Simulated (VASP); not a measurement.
# PaSi in VASP: a series of runs

The runs below take PaSi through single point, with PBE+U.

All numbers are computed with VASP 6.6.1; they aren't measurements. Logs are shortened: lines on timing, memory, paths and dates and some standing lists are left out, and cuts for length are marked.

## Step 1: The cell of the first run

It takes space group Fm-3m (No. 225, cubic). Conventional cell: a = 5.899 Å, b = 5.899 Å, c = 5.899 Å, α = 90.00°, β = 90.00°, γ = 90.00°. Within 3.9 Å of Pa (site symmetry m-3m) lie 6 Si at 2.95 Å. Si (site symmetry m-3m) has 6 Pa at 2.95 Å within 3.9 Å.

## Step 2: Single point, PBE+U, collinear spin

Contents of INCAR:

```
SYSTEM = PaSi
  PREC = Accurate
  ENCUT = 520
  EDIFF = 1E-7
  ISMEAR = 0
  SIGMA = 0.05
  LREAL = .FALSE.
  LASPH = .TRUE.
  NELM = 150
  ALGO = Normal
  ISIF = 2
  LWAVE = .FALSE.
  LCHARG = .FALSE.
  ISPIN = 2
  MAGMOM = 0.94 0
  LORBIT = 11
  LMAXMIX = 6
  LDAU = .TRUE.
  LDAUTYPE = 2
  LDAUL = 3 -1
  LDAUU = 3 0
  LDAUJ = 0 0
  LDAUPRINT = 1
  GGA = PE
  NBANDS = 20
```

Contents of KPOINTS:

```
regular mesh
0
G
  10 10 10
  0 0 0
```

Contents of POSCAR:

```
PaSi
1.0
    0.0000000000      2.9493224418      2.9493224418
    2.9493224418      0.0000000000      2.9493224418
    2.9493224418      2.9493224418      0.0000000000
Pa Si
1 1
Direct
    0.5000000000      0.5000000000      0.5000000000
    0.0000000000      0.0000000000      0.0000000000
```

Potentials or basis: VASP PAW PBE potentials, release 64 (Pa, Si).

Run with:

```bash
cat potpaw_PBE.64/Pa/POTCAR potpaw_PBE.64/Si/POTCAR > POTCAR
mpirun -np 1 vasp_std > vasp.out
```

OUTCAR:

```text
SYSTEM = PaSi
   PREC = Accurate
   ENCUT = 520
   EDIFF = 1E-7
   ISMEAR = 0
   LREAL = .FALSE.
   LASPH = .TRUE.
   NELM = 150
   ISIF = 2
   ISPIN = 2
   LORBIT = 11
   GGA = PE

 ion  position               nearest neighbor table
   1  0.500  0.500  0.500-   2 2.95   2 2.95   2 2.95   2 2.95   2 2.95   2 2.95
   2  0.000  0.000  0.000-   1 2.95   1 2.95   1 2.95   1 2.95   1 2.95   1 2.95

  LATTYP: Found a face centered cubic cell.
 ALAT       =     5.8986448836

  Lattice vectors:

 A1 = (   0.0000000000,   2.9493224418,   2.9493224418)
 A2 = (   2.9493224418,   0.0000000000,   2.9493224418)
 A3 = (   2.9493224418,   2.9493224418,   0.0000000000)

Analysis of symmetry for initial positions (statically):
=====================================================================
 Subroutine PRICEL returns:
 Original cell was already a primitive cell.

 Routine SETGRP: Setting up the symmetry group for a
 face centered cubic supercell.

 Subroutine GETGRP returns: Found 48 space group operations
 (whereof 48 operations were pure point group operations)
 out of a pool of 48 trial point group operations.

The static configuration has the point symmetry O_h .

Analysis of symmetry for dynamics (positions and initial velocities):
=====================================================================
 Subroutine PRICEL returns:
 Original cell was already a primitive cell.

 Routine SETGRP: Setting up the symmetry group for a
 face centered cubic supercell.

 Subroutine GETGRP returns: Found 48 space group operations
 (whereof 48 operations were pure point group operations)
 out of a pool of 48 trial point group operations.

The dynamic configuration has the point symmetry O_h .

Analysis of structural, dynamic, and magnetic symmetry:
=====================================================================
 Subroutine PRICEL returns:
 Original cell was already a primitive cell.

 Routine SETGRP: Setting up the symmetry group for a
 face centered cubic supercell.

 Subroutine GETGRP returns: Found 48 space group operations
 (whereof 48 operations were pure point group operations)
 out of a pool of 48 trial point group operations.

The overall configuration has the point symmetry O_h .

 Subroutine INISYM returns: Found 48 space group operations
 (whereof 48 operations are pure point group operations),
 and found     1 'primitive' translations

----------------------------------------------------------------------------------------

                                     Primitive cell

  volume of cell :      51.3094

  direct lattice vectors                    reciprocal lattice vectors
     0.000000000  2.949322442  2.949322442    -0.169530463  0.169530463  0.169530463
     2.949322442  0.000000000  2.949322442     0.169530463 -0.169530463  0.169530463
     2.949322442  2.949322442  0.000000000     0.169530463  0.169530463 -0.169530463

  length of vectors
     4.170971797  4.170971797  4.170971797     0.293635376  0.293635376  0.293635376

  position of ions in fractional coordinates (direct lattice)
[... 109 lines left out ...]
   LHFCALC =     F    Hartree Fock is set to
   AEXX    =    0.0000 exact exchange contribution
   IVDW    =     0    specifies the selected vdW correction
   LEPSILON=     F    determine dielectric tensor
   LRPA    =     F    only Hartree local field effects (RPA)
 spin polarized calculation
 Gauss-broadening in eV      SIGMA  =   0.05
  energy-cutoff  :      520.00
  volume of cell :       51.31
 maximum number of plane-waves:      1411
   NGX = 15   NGY = 15   NGZ = 15

 number of electron      17.0000000 magnetization       0.0000699

atom =   1  type =  1  l = 3

 onsite density matrix

spin component  1

  0.0720  0.0000  0.0205  0.0000  0.0000  0.0000  0.0000
  0.0000  0.0289 -0.0000 -0.0000 -0.0000  0.0000 -0.0000
  0.0205 -0.0000  0.0614  0.0000  0.0000  0.0000 -0.0000
  0.0000 -0.0000  0.0000  0.0879  0.0000 -0.0000 -0.0000
  0.0000 -0.0000  0.0000  0.0000  0.0614  0.0000 -0.0205
  0.0000  0.0000  0.0000 -0.0000  0.0000  0.0455  0.0000
  0.0000 -0.0000 -0.0000 -0.0000 -0.0205  0.0000  0.0720

spin component  2

  0.0721  0.0000  0.0205  0.0000  0.0000  0.0000  0.0000
  0.0000  0.0290 -0.0000 -0.0000 -0.0000  0.0000 -0.0000
  0.0205 -0.0000  0.0615  0.0000  0.0000  0.0000 -0.0000
  0.0000 -0.0000  0.0000  0.0880  0.0000 -0.0000 -0.0000
  0.0000 -0.0000  0.0000  0.0000  0.0615  0.0000 -0.0205
  0.0000  0.0000  0.0000 -0.0000  0.0000  0.0456  0.0000
  0.0000 -0.0000 -0.0000 -0.0000 -0.0205  0.0000  0.0721

 occupancies and eigenvectors

  o =  0.0289  v =  0.0000 -1.0000 -0.0000 -0.0000  0.0000  0.0000  0.0000  0.0000  0.0000  0.0000  0.0000  0.0000  0.0000  0.0000      0.0000  0.0000  0.0000  0.0000  0.0000  0.0000  0.0000  0.0000  0.0000  0.0000  0.0000  0.0000  0.0000  0.0000
  o =  0.0290  v =  0.0000  0.0000  0.0000  0.0000  0.0000  0.0000  0.0000  0.0000  1.0000  0.0000 -0.0000  0.0000 -0.0000  0.0000      0.0000  0.0000  0.0000  0.0000  0.0000  0.0000  0.0000  0.0000  0.0000  0.0000  0.0000  0.0000  0.0000  0.0000
  o =  0.0455  v =  0.0000 -0.0000  0.0000 -0.0000 -0.7905 -0.0079 -0.6124  0.0000  0.0000  0.0000  0.0000  0.0000  0.0000  0.0000      0.0000  0.0000  0.0000  0.0000  0.0000  0.0000  0.0000  0.0000  0.0000  0.0000  0.0000  0.0000  0.0000  0.0000
  o =  0.0455  v =  0.0000  0.0000  0.0000  0.0000 -0.0063  1.0000 -0.0048  0.0000  0.0000  0.0000  0.0000  0.0000  0.0000  0.0000      0.0000  0.0000  0.0000  0.0000  0.0000  0.0000  0.0000  0.0000  0.0000  0.0000  0.0000  0.0000  0.0000  0.0000
  o =  0.0455  v = -0.6124  0.0000  0.7906  0.0000  0.0000  0.0000  0.0000  0.0000  0.0000  0.0000  0.0000  0.0000  0.0000  0.0000      0.0000  0.0000  0.0000  0.0000  0.0000  0.0000  0.0000  0.0000  0.0000  0.0000  0.0000  0.0000  0.0000  0.0000
  o =  0.0456  v =  0.0000  0.0000  0.0000  0.0000  0.0000  0.0000  0.0000  0.0000 -0.0000 -0.0000  0.0000  0.1781  0.9743  0.1380      0.0000  0.0000  0.0000  0.0000  0.0000  0.0000  0.0000  0.0000  0.0000  0.0000  0.0000  0.0000  0.0000  0.0000
  o =  0.0456  v =  0.0000  0.0000  0.0000  0.0000  0.0000  0.0000  0.0000 -0.6124  0.0000  0.7906  0.0000  0.0000  0.0000  0.0000      0.0000  0.0000  0.0000  0.0000  0.0000  0.0000  0.0000  0.0000  0.0000  0.0000  0.0000  0.0000  0.0000  0.0000
  o =  0.0456  v =  0.0000  0.0000  0.0000  0.0000  0.0000  0.0000  0.0000  0.0000 -0.0000 -0.0000  0.0000  0.7702 -0.2253  0.5966      0.0000  0.0000  0.0000  0.0000  0.0000  0.0000  0.0000  0.0000  0.0000  0.0000  0.0000  0.0000  0.0000  0.0000
  o =  0.0879  v =  0.0000  0.0000  0.0000 -0.9809 -0.1192  0.0000  0.1539  0.0000  0.0000  0.0000  0.0000  0.0000  0.0000  0.0000      0.0000  0.0000  0.0000  0.0000  0.0000  0.0000  0.0000  0.0000  0.0000  0.0000  0.0000  0.0000  0.0000  0.0000
  o =  0.0879  v =  0.0000  0.0000 -0.0000 -0.1946  0.6007  0.0000 -0.7755  0.0000  0.0000  0.0000  0.0000  0.0000  0.0000  0.0000      0.0000  0.0000  0.0000  0.0000  0.0000  0.0000  0.0000  0.0000  0.0000  0.0000  0.0000  0.0000  0.0000  0.0000
  o =  0.0879  v = -0.7906  0.0000 -0.6124 -0.0000 -0.0000 -0.0000 -0.0000  0.0000  0.0000  0.0000  0.0000  0.0000  0.0000  0.0000      0.0000  0.0000  0.0000  0.0000  0.0000  0.0000  0.0000  0.0000  0.0000  0.0000  0.0000  0.0000  0.0000  0.0000
  o =  0.0880  v =  0.0000  0.0000  0.0000  0.0000  0.0000  0.0000  0.0000  0.0000 -0.0000 -0.0000  0.9892  0.0899 -0.0000 -0.1160      0.0000  0.0000  0.0000  0.0000  0.0000  0.0000  0.0000  0.0000  0.0000  0.0000  0.0000  0.0000  0.0000  0.0000
  o =  0.0880  v =  0.0000  0.0000  0.0000  0.0000  0.0000  0.0000  0.0000 -0.7906  0.0000 -0.6124 -0.0000 -0.0000 -0.0000 -0.0000      0.0000  0.0000  0.0000  0.0000  0.0000  0.0000  0.0000  0.0000  0.0000  0.0000  0.0000  0.0000  0.0000  0.0000
  o =  0.0880  v =  0.0000  0.0000  0.0000  0.0000  0.0000  0.0000  0.0000  0.0000  0.0000  0.0000 -0.1467  0.6057  0.0000 -0.7820      0.0000  0.0000  0.0000  0.0000  0.0000  0.0000  0.0000  0.0000  0.0000  0.0000  0.0000  0.0000  0.0000  0.0000

 number of electron      17.0000000 magnetization      -0.0000797

 Free energy of the ion-electron system (eV)
  ---------------------------------------------------
  ext. energy  EPLUGINS =         0.00000000
  ---------------------------------------------------
  free energy    TOTEN  =       -14.15618029 eV

  energy without entropy =      -14.15353803  energy(sigma->0) =      -14.15485916

 E-fermi :   8.3791     XC(G=0): -10.5388

 val. band max:        8.3732201877   @ k =   0.5000   0.2000   0.0000
 cond. band min:       8.3948333901   @ k =  -0.2000   0.1000   0.0000
 fundamental gap:      0.0216132024
 Fermi energy:         8.3790911498

 spin component 1

 k-point     1 :       0.0000    0.0000    0.0000
  band No.  band energies     occupation
      1     -34.9555      1.00000
      2     -10.8643      1.00000
      3     -10.8643      1.00000
      4     -10.8643      1.00000
      5      -0.2535      1.00000
      6       7.7711      1.00000
[... 1097 lines left out ...]
     19      13.4589      0.00000
     20      14.4620      0.00000

 [... further k-points ...]
[... 5 lines left out ...]
  --------------------------------------------------------------------------------------
  -------------------------------------------------------------------------------------
  Total       -2.2665361     -2.2665361     -2.2665361      0.0000000     -0.0000000      0.0000000
  in kB      -70.7744427    -70.7744427    -70.7744427      0.0000000     -0.0000000      0.0000000
  external PRESSURE =     -70.7744427 kB  Pullay stress =       0.0000000 kB

 VOLUME and BASIS-vectors are now :
 -----------------------------------------------------------------------------
  energy-cutoff  :      520.00
  volume of cell :       51.31
      direct lattice vectors                 reciprocal lattice vectors
     0.000000000  2.949322442  2.949322442    -0.169530463  0.169530463  0.169530463
     2.949322442  0.000000000  2.949322442     0.169530463 -0.169530463  0.169530463
     2.949322442  2.949322442  0.000000000     0.169530463  0.169530463 -0.169530463

 POSITION                                       TOTAL-FORCE (eV/Angst)
 -----------------------------------------------------------------------------------
      2.94932      2.94932      2.94932        -0.000000     -0.000000     -0.000000
      0.00000      0.00000      0.00000         0.000000      0.000000      0.000000
 -----------------------------------------------------------------------------------
    total drift:                               -0.000000     -0.000000      0.000000

  FREE ENERGIE OF THE ION-ELECTRON SYSTEM (eV)
  ---------------------------------------------------
  free  energy   TOTEN  =       -14.1561802937 eV

  energy  without entropy=      -14.1535380333  energy(sigma->0) =      -14.15485916

 total charge

# of ion       s       p       d       f       tot
--------------------------------------------------
    1        2.163   5.933   1.369   0.852  10.317
    2        0.787   0.931   0.000   0.000   1.718
--------------------------------------------------
tot          2.950   6.864   1.369   0.852  12.036

 magnetization (x)

# of ion       s       p       d       f       tot
--------------------------------------------------
    1       -0.000  -0.000  -0.000  -0.000  -0.000
    2        0.000   0.000   0.000   0.000   0.000
--------------------------------------------------
tot         -0.000   0.000  -0.000  -0.000  -0.000
```

Wall time 59 s (1 thread of Intel Xeon Platinum 8559C (Emerald Rapids), shared host); peak memory 0.26 GiB.

Results:

- Free energy: -14.1562 eV
- Pressure: -7.1 GPa
- Net moment: 0.00 μB per cell
- Valence electrons inside the program's atomic spheres: Pa 10.32; Si 1.72

Eigenvalues of the final occupation matrices:
```csv
site,spin,trace,eigenvalues
site 1 f,1,0.43,0.03 0.05 0.05 0.05 0.09 0.09 0.09
site 1 f,2,0.43,0.03 0.05 0.05 0.05 0.09 0.09 0.09
```

Caveat: the cell stands under tension; spin-orbit coupling is left out, which moves the levels of the heavy elements; the U is typed as a test and isn't derived for this compound.

## Step 3: Single point, PBE+U, collinear spin (atom 2 (Si) moved 0.08 Å along x)

Contents of INCAR:

```
SYSTEM = PaSi
ALGO     = Normal         ! electronic algorithm
EDIFF    = 1E-7           ! SCF threshold, eV
ENCUT    = 520            ! plane-wave cutoff, eV
GGA      = PE             ! functional
ISIF     = 2              ! what is computed and relaxed
ISMEAR   = 0              ! smearing method
ISPIN    = 2              ! spin polarisation
LASPH    = .TRUE.         ! aspherical terms in the spheres
LCHARG   = .TRUE.         ! write CHGCAR
LDAU     = .TRUE.         ! DFT+U
LDAUJ    = 0 0          
LDAUL    = 3 -1           ! shell
LDAUPRINT= 1            
LDAUTYPE = 2            
LDAUU    = 3 0            ! U, eV
LELF     = .TRUE.         ! ELF
LMAXMIX  = 6              ! l up to which the mixer works
LORBIT   = 11             ! projections on sites
LREAL    = .FALSE.        ! projectors in reciprocal space
LVHAR    = .TRUE.       
LWAVE    = .FALSE.        ! write WAVECAR
MAGMOM   = 0.94 0         ! initial moments
NBANDS   = 20             ! bands
NELM     = 150            ! most SCF steps
PREC     = Accurate       ! precision mode
SIGMA    = 0.05           ! smearing width, eV
```

Contents of KPOINTS:

```
k-points
0
G
  10 10 10
  0 0 0
```

POSCAR: that of step 2 with these lines changed.

```diff
@@ -9,2 +9,2 @@
     0.5000000000      0.5000000000      0.5000000000
-    0.0000000000      0.0000000000      0.0000000000
+   -0.0135624371      0.0135624371      0.0135624371
```

Potentials or basis: VASP PAW PBE potentials, release 64 (Pa, Si).

Run with:

```bash
cat potpaw_PBE.64/Pa/POTCAR potpaw_PBE.64/Si/POTCAR > POTCAR
mpirun -np 1 vasp_std > vasp.out
```

Run time: 2.4 min. Hardware: 1 thread of Intel Xeon Platinum 8559C (Emerald Rapids), shared host; peak memory 0.33 GiB.

It converged, with:

```yaml
Free_energy: -14.1333 eV
Pressure: -6.9 GPa
Largest_force: 0.574 eV/Å
Net_moment: 0.00 μB per cell
Valence_electrons_inside_the_program's_atomic_spheres: Pa 10.32; Si 1.72
```

Forces on the atoms (eV/Å):
```
Pa   0.574  0.000  0.000
Si  -0.574  0.000  0.000
```

Stress tensor (GPa, compression positive):
```
-6.48  0.00  0.00
 0.00 -7.08  0.00
 0.00  0.00 -7.08
```

Levels at points of the mesh, in eV from the Fermi level:
Spin up:
| k point | band 5 | band 6 | band 7 | band 8 | band 9 | band 10 | band 11 | band 12 | band 13 | band 14 |
| --- | --- | --- | --- | --- | --- | --- | --- | --- | --- | --- |
| (0.00, 0.00, 0.00) | -8.63 | -0.63 | -0.63 | -0.62 | 0.19 | 0.20 | 0.20 | 0.51 | 1.09 | 1.09 |
| (0.50, 0.00, 0.00) | -5.82 | -4.28 | -2.15 | -2.15 | 0.34 | 0.62 | 0.62 | 0.94 | 0.95 | 1.24 |
| (0.50, 0.50, 0.00) | -7.50 | -1.81 | -0.98 | -0.50 | -0.47 | 0.81 | 0.82 | 0.93 | 0.93 | 1.22 |
| (0.00, 0.50, 0.50) | -7.50 | -1.78 | -0.97 | -0.50 | -0.50 | 0.81 | 0.82 | 0.93 | 0.93 | 1.22 |
Spin down:
```csv
k point,band 7,band 8,band 9,band 10,band 11,band 12
"(0.00, 0.00, 0.00)",-0.63,-0.62,0.19,0.20,0.20,0.51
"(0.50, 0.00, 0.00)",-2.15,-2.15,0.34,0.62,0.62,0.94
"(0.50, 0.50, 0.00)",-0.98,-0.50,-0.47,0.81,0.82,0.93
"(0.00, 0.50, 0.50)",-0.97,-0.50,-0.50,0.81,0.82,0.93
```

Eigenvalues of the final occupation matrices:
```tsv
site	spin	trace	eigenvalues
site 1 f	1	0.43	0.03 0.04 0.05 0.05 0.09 0.09 0.09
site 1 f	2	0.43	0.03 0.05 0.05 0.05 0.09 0.09 0.09
```

Caveat: the cell differs from its parent crystal (atom 2 (Si) moved 0.08 Å along x); the cell stands under tension; spin-orbit coupling is left out, which moves the levels of the heavy elements; the U is typed as a test and isn't derived for this compound.

## Step 4: Single point, PBE+U, collinear spin, zero start (24.04 Å³/atom)

This run uses another cell than the first one, of 24.04 Å³/atom.

Contents of INCAR:

```
ALGO = Normal
EDIFF = 1E-6
ENCUT = 520
GGA = PE
ISIF = 2
ISMEAR = 0
ISPIN = 2
LASPH = True
LCHARG = False
LDAU = True
LDAUJ = 0 0
LDAUL = 3 -1
LDAUPRINT = 1
LDAUTYPE = 2
LDAUU = 3 0
LMAXMIX = 6
LORBIT = 11
LREAL = False
LWAVE = False
MAGMOM = 0 0
NBANDS = 20
NELM = 150
PREC = Accurate
SIGMA = 0.05
```

Contents of KPOINTS:

```
k-points
0
Gamma
  10 10 10
```

Contents of POSCAR:

```
PaSi
1.0
    0.0000000000      2.8860699773      2.8860699773
    2.8860699773      0.0000000000      2.8860699773
    2.8860699773      2.8860699773      0.0000000000
Pa Si
1 1
Direct
    0.5000000000      0.5000000000      0.5000000000
    0.0000000000      0.0000000000      0.0000000000
```

Run with:

```bash
cat potpaw_PBE.64/Pa/POTCAR potpaw_PBE.64/Si/POTCAR > POTCAR
mpirun -np 1 vasp_std > vasp.out
```

It took 56 s on 1 thread of Intel Xeon Platinum 8559C (Emerald Rapids), shared host; peak memory 0.24 GiB.

The run converged. Its results:

| Item | Value |
| --- | --- |
| Free energy | -14.2351 eV |
| Pressure | -0.4 GPa |
| Net moment | 0.00 μB per cell |
| Valence electrons inside the program's atomic spheres | Pa 10.43; Si 1.76 |

Levels at points of the mesh, in eV from the Fermi level:
Spin up:
```tsv
k point	band 5	band 6	band 7	band 8	band 9	band 10	band 11	band 12	band 13	band 14
(0.00, 0.00, 0.00)	-8.82	-0.60	-0.60	-0.60	0.14	0.14	0.14	0.59	1.14	1.14
(0.50, 0.00, 0.00)	-5.66	-4.47	-2.28	-2.28	0.42	0.72	0.72	1.12	1.12	1.46
(0.50, 0.50, 0.00)	-7.68	-1.99	-0.79	-0.44	-0.44	0.95	0.99	1.10	1.10	1.43
```
Spin down:
```
           k point  band 6  band 7  band 8  band 9  band 10  band 11  band 12  band 13
(0.00, 0.00, 0.00)   -0.60   -0.60   -0.60    0.14     0.14     0.14     0.59     1.14
(0.50, 0.00, 0.00)   -4.47   -2.28   -2.28    0.42     0.72     0.72     1.12     1.12
(0.50, 0.50, 0.00)   -1.99   -0.79   -0.44   -0.44     0.95     0.99     1.10     1.10
```

Eigenvalues of the final occupation matrices:
```csv
site,spin,trace,eigenvalues
site 1 f,1,0.43,0.03 0.05 0.05 0.05 0.09 0.09 0.09
site 1 f,2,0.43,0.03 0.05 0.05 0.05 0.09 0.09 0.09
```

Caveat: no moment was typed at the start, so none could form; spin-orbit coupling is left out, which moves the levels of the heavy elements; the U is typed as a test and isn't derived for this compound.

## Step 5: The runs side by side

```tsv
spin	cell	gap on the mesh (eV)	pressure (GPa)	moment (μB)
collinear	a = 4.171 Å, angles 60.0°, 2 atoms, atomic positions A	none	-7.1	0.00
collinear	a = 4.171 Å, angles 60.0°, 2 atoms, atomic positions B	none	-6.9	0.00
collinear, zero start	a = 4.082 Å, angles 60.0°, 2 atoms, atomic positions A	none	-0.4	0.00
```

Alike in all rows: task single point; level PBE+U; potentials or basis VASP PAW PBE potentials, release 64 (Pa, Si); Pa f U = 3.0 eV; k mesh 10 × 10 × 10; cutoff (eV) 520; smearing gaussian 0.05 eV.

Caveats: spin-orbit coupling is left out, which moves the levels of the heavy elements; the U is typed as a test and isn't derived for this compound; the cell stands under tension (at least some runs); no moment was typed at the start, so none could form (at least some runs).

Absolute energies hang on the potentials; compare differences alone.

The gap in the log of VASP goes by the Fermi energy; the results here count the filled bands.